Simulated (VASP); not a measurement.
Input of a VASP 6.6.1 run:

File INCAR:

```
SYSTEM = Si
PREC = Accurate
ENCUT = 500
EDIFF = 1E-7
ISMEAR = 0
SIGMA = 0.01
LREAL = .FALSE.
LASPH = .TRUE.
NELM = 120
ALGO = Normal
ISIF = 3
LWAVE = .FALSE.
LCHARG = .FALSE.
GGA = PE
IBRION = 2
NSW = 80
EDIFFG = -0.01
GGA_COMPAT = .FALSE.
NELMIN = 4
```

The input KPOINTS:

```
Automatic mesh
0
G
  6 6 6
  0 0 0
```

The input POSCAR:

```
Si
1.0
    0.0000000000      2.8263216573      2.9123959662
    2.8263216573      0.0000000000      2.9123959662
    2.8263216573      2.8263216573      0.0000000000
Si
2
Direct
    0.0000000000      0.0000000000      0.0000000000
    0.2500000000      0.2500000000      0.2500000000
```

Potentials or basis: VASP PAW PBE potentials, release 64 (Si).

Run with:

```bash
$ cat potpaw_PBE.64/Si/POTCAR > POTCAR
$ mpirun -np 1 vasp_std > vasp.out
```

Predict the band gap on the k mesh.

0.75 eV (least direct gap 2.55 eV).

What does it give for the relaxed cell?

a = 3.868 Å, b = 3.868 Å, c = 3.868 Å, α = 60.00°, β = 60.00°, γ = 59.99°.

Step by step:
| step | energy change (eV) | largest force (eV/Å) | pressure (GPa) | volume (Å³) |
| --- | --- | --- | --- | --- |
| 1 | 0.0000 | 0.0000 | -8.65 | 46.53 |
| 2 | -0.1365 | 0.0000 | 5.99 | 38.57 |
| 3 | -0.1768 | 0.0000 | 0.12 | 40.86 |
| 4 | -0.1784 | 0.0000 | 0.03 | 40.90 |
| 5 | -0.1787 | 0.0000 | -0.03 | 40.93 |

A k mesh can miss the band edges.

Time and hardware: the PBE cell relaxation behind this (2 atoms in its input) needed 46 s of wall time on one MPI rank of Intel Xeon 8481C. The host was shared, so the time is rough.
